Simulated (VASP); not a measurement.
A run of VASP 6.6.1:

The input INCAR:

```
ALGO = Normal
EDIFF = 1E-6
ENCUT = 600
GGA = PE
GGA_COMPAT = False
ISIF = 2
ISMEAR = 0
LASPH = True
LCHARG = False
LREAL = False
LWAVE = False
NBANDS = 38
NELM = 120
PREC = Accurate
SIGMA = 0.1
```

The input KPOINTS:

```
k-points
0
Gamma
  4 4 4
```

POSCAR

```
NaTa3O3
1.0
    4.3673825056      0.0000000000      0.0000000000
    0.0000000000      4.3673825056      0.0000000000
    0.0000000000      0.0000000000      4.3673825056
Na Ta O
1 3 3
Direct
    0.5000000000      0.5000000000      0.5000000000
    0.0000000000      0.5000000000      0.0000000000
    0.0000000000      0.0000000000      0.5000000000
    0.5000000000      0.0000000000      0.0000000000
    0.5000000000      0.0000000000      0.5000000000
    0.5000000000      0.5000000000      0.0000000000
    0.0000000000      0.5000000000      0.5000000000
```

Potentials or basis: VASP PAW PBE potentials, release 64 (Na_pv, Ta_pv, O).

The run is started by

```console
$ cat potpaw_PBE.64/Na_pv/POTCAR potpaw_PBE.64/Ta_pv/POTCAR potpaw_PBE.64/O/POTCAR > POTCAR
$ mpirun -np 1 vasp_std > vasp.out
```

Hardware: 1 thread of Intel Xeon 8481C, with other jobs on the host.

Task: Estimate the wall time of this run.

Result: Wall time 62 s on 1 thread of Intel Xeon 8481C, with other jobs on the host, peak memory 0.21 GiB. Counts: scf iterations 15, k points 10.
